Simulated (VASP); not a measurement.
A run of VASP 6.6.1 is set up as follows.

File INCAR:

```
SYSTEM = Al
  ALGO = Normal
  DIPOL = 0.5 0.5 0.500
  EDIFF = 1E-6
  ENCUT = 520
  GGA = PE
  IDIPOL = 3
  ISIF = 2
  ISMEAR = -1
  LASPH = .TRUE.
  LCHARG = .TRUE.
  LDIPOL = .TRUE.
  LELF = .TRUE.
  LREAL = .FALSE.
  LVACPOTAV = .TRUE.
  LVHAR = .TRUE.
  LWAVE = .FALSE.
  NBANDS = 18
  NELM = 60
  PREC = Accurate
  SIGMA = 0.08
```

The input KPOINTS:

```
k-points
0
G
  14 14 1
  0 0 0
```

Contents of POSCAR:

```
Al
1.0
    2.8574853682      0.0000000000      0.0000000000
    0.0000000000      2.8574853682      0.0000000000
    0.0000000000      0.0000000000     23.1994000000
Al
6
Direct
    0.2500000000      0.2500000000      0.2801791714
    0.7500000000      0.7500000000      0.3688844944
    0.2500000000      0.2500000000      0.4564112224
    0.7500000000      0.7500000000      0.5435887749
    0.2500000000      0.2500000000      0.6311155026
    0.7500000000      0.7500000000      0.7198208286
```

Potentials or basis: VASP PAW PBE potentials, release 64 (Al).

Run with:

```sh
$ cat potpaw_PBE.64/Al/POTCAR > POTCAR
$ mpirun -np 1 vasp_std > vasp.out
```

Task: Predict the band gap on the k mesh.

Result: Zero (bands 9 and 10 overlap by 4.31 eV).

Run time: the PBE single point behind this (6 atoms in its input) took 1.8 min on one MPI rank of AMD EPYC 9R45 (Zen 5). The host was shared, so the time is rough.
